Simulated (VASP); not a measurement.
Here is a VASP 6.6.1 calculation.

Contents of INCAR:

```
SYSTEM = ZnS
PREC = Accurate
ENCUT = 500
EDIFF = 1E-7
ISMEAR = 0
SIGMA = 0.01
LREAL = .FALSE.
LASPH = .TRUE.
NELM = 120
ALGO = Normal
ISIF = 3
LWAVE = .FALSE.
LCHARG = .FALSE.
GGA = PE
IBRION = 2
NSW = 80
EDIFFG = -0.01
GGA_COMPAT = .FALSE.
NELMIN = 4
```

Contents of KPOINTS:

```
regular mesh
0
G
  6 6 4
  0 0 0
```

The input POSCAR:

```
ZnS
1.0
    3.8110000000      0.0000000000      0.0000000000
   -1.9055000000      3.3004230000      0.0000000000
    0.0000000000      0.0000000000      6.2340000000
Zn S
2 2
Direct
    0.3333333333      0.6666666667      0.0000000000
    0.6666666667      0.3333333333      0.5000000000
    0.3333333333      0.6666666667      0.3850000000
    0.6666666667      0.3333333333      0.8850000000
```

Potentials or basis: VASP PAW PBE potentials, release 64 (Zn, S).

Launch:

```bash
$ cat potpaw_PBE.64/Zn/POTCAR potpaw_PBE.64/S/POTCAR > POTCAR
$ mpirun -np 1 vasp_std > vasp.out
```

(1) What does it give for the band gap on the k mesh?

(2) Estimate the space group after relaxing (to 0.1 Å).

Results:

(1) 2.07 eV.

(2) P6_3mc (No. 186).

Run time: the PBE cell relaxation behind this (4 atoms in its input) needed 3.5 min on one MPI rank of Intel Xeon (Emerald Rapids). The host was shared with other jobs.
